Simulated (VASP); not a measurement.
Here is a VASP 6.6.1 calculation.

The input INCAR:

```
ALGO = Normal
EDIFF = 1E-7
ENCUT = 520
GGA = PE
ISIF = 2
ISMEAR = 0
ISYM = 0
LASPH = True
LCHARG = False
LREAL = False
LWAVE = False
NBANDS = 98
NELM = 60
PREC = Accurate
SIGMA = 0.1
```

Contents of KPOINTS:

```
Automatic mesh
0
Gamma
  2 2 2
  0.5 0.5 0.5
```

File POSCAR:

```
Bi5Au
1.0
   -4.3601143437     -3.4484665743      3.0101402175
   -4.3876674628      3.0879168728     -3.3982430382
    1.6254560600     -6.7626649370     -6.6597765137
Au Bi
2 10
Direct
    0.3352532462      0.2191448234      0.7770971421
    0.4963205293      0.6090758168      0.8896180815
    0.7413119081      0.7548639229      0.6469279981
    0.2412190182      0.7963839874      0.6569064556
    0.7708197036      0.2641911875      0.6821882458
    0.6710258517      0.6769019579      0.3006366066
    0.1725706721      0.6435230945      0.3191316187
    0.6590680234      0.1855434158      0.3477067395
    0.1605553459      0.1520748131      0.3659392893
    0.0605478417      0.5646612972      0.9846538464
    0.5899026050      1.0318861436      0.0099620860
    1.0898085342      1.0739137718      0.0197078544
```

Potentials or basis: VASP PAW PBE potentials, release 64 (Au, Bi_d).

The run is started by

```bash
$ cat potpaw_PBE.64/Au/POTCAR potpaw_PBE.64/Bi_d/POTCAR > POTCAR
$ mpirun -np 1 vasp_std > vasp.out
```

What does it give for the band gap on the k mesh?

0.37 eV (least direct gap 0.42 eV).

Estimate the largest force.

0.033 eV/Å.

Forces on the atoms (eV/Å):
```
Au   0.026  0.008  0.019
Au  -0.025 -0.007 -0.020
Bi  -0.012 -0.003 -0.017
Bi   0.011  0.011 -0.007
Bi   0.013  0.002  0.007
Bi  -0.001  0.002 -0.011
Bi  -0.013  0.004 -0.001
Bi   0.014 -0.002  0.003
Bi   0.001 -0.004  0.009
Bi  -0.014 -0.002 -0.006
Bi  -0.012 -0.010  0.008
Bi   0.013  0.001  0.017
```

Caveat: spin-orbit coupling is left out, which moves the levels of the heavy elements; a shifted mesh leaves out Γ, where band edges can lie. A k mesh can miss the band edges.

Run time: the PBE single point behind this (12 atoms in its input) needed 5.6 min of wall time on one MPI rank of Intel Xeon Platinum 8488C (Sapphire Rapids). The host was shared, so the time is rough.
